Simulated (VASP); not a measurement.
**WS2: single point with PBEsol**

WS2:

```
CELL_PARAMETERS angstrom
3.14624 0.00000 -0.07346
-1.57312 2.72472 -0.15400
-0.29647 -0.88877 12.69665
ATOMIC_POSITIONS crystal
W 0.45603 0.84584 0.24600
W 0.54397 0.15416 0.75400
S 0.14720 0.40691 0.62983
S 0.72586 0.43131 0.12171
S 0.27414 0.56869 0.87829
S 0.85280 0.59309 0.37017
```

This cell differs from its parent crystal: engineering shear strain xz -0.0467, engineering shear strain yz -0.1400.

```
Program                : VASP 6.6.1
Task                   : single point
Functional             : PBEsol
Potentials or basis    : VASP PAW PBE potentials, release 64 (W_sv, S)
Cutoff                 : 520 eV
k mesh                 : 12 × 12 × 2
Occupations            : gaussian, width 0.05 eV
Spin                   : no spin polarisation
Dipole correction      : no
Further INCAR settings : ALGO = Normal; EDIFF = 1e-06; NBANDS = 35
```

```json
{
  "Pressure": "0.2 GPa",
  "Largest force": "0.019 eV/Å",
  "Band gap on the k mesh": "1.08 eV (least direct gap 1.87 eV)"
}
```

Forces in eV/Å, atoms in the order of the input:
```
W    0.001 -0.001 -0.001
W   -0.001  0.001  0.001
S    0.000 -0.003 -0.018
S   -0.001 -0.003 -0.018
S    0.001  0.003  0.018
S    0.000  0.003  0.018
```

Stress tensor (GPa, compression positive):
```
 0.14 -0.21  0.26
-0.21 -0.33 -0.15
 0.26 -0.15  0.85
```

Levels at points of the mesh, in eV from the valence-band top:
```
           k point  band 24  band 25  band 26  band 27  band 28  band 29
(0.00, 0.00, 0.00)    -1.63    -1.18     0.00     2.36     2.37     2.39
(0.50, 0.00, 0.00)    -1.78    -1.69    -1.41     2.39     2.40     2.77
(0.00, 0.50, 0.00)    -1.72    -1.62    -1.47     2.38     2.41     2.69
(0.50, 0.50, 0.00)    -1.79    -1.68    -1.46     2.40     2.41     2.75
(0.00, 0.00, 0.50)    -2.15    -0.39    -0.29     2.35     2.38     2.38
(0.50, 0.00, 0.50)    -1.72    -1.60    -1.45     2.38     2.42     2.62
(0.00, 0.50, 0.50)    -1.76    -1.68    -1.45     2.39     2.40     2.75
(0.50, 0.50, 0.50)    -1.75    -1.55    -1.52     2.39     2.42     2.77
```

Wall time 9.2 min on 1 thread of Intel Xeon 8481C, on a shared host, peak memory 0.53 GiB.

Caveat: the cell differs from its parent crystal (engineering shear strain xz -0.0467, engineering shear strain yz -0.1400); the PAW data sets were made with another functional, which shifts forces and pressure a little; spin-orbit coupling is left out, which moves the levels of the heavy elements. A k mesh can miss the band edges.
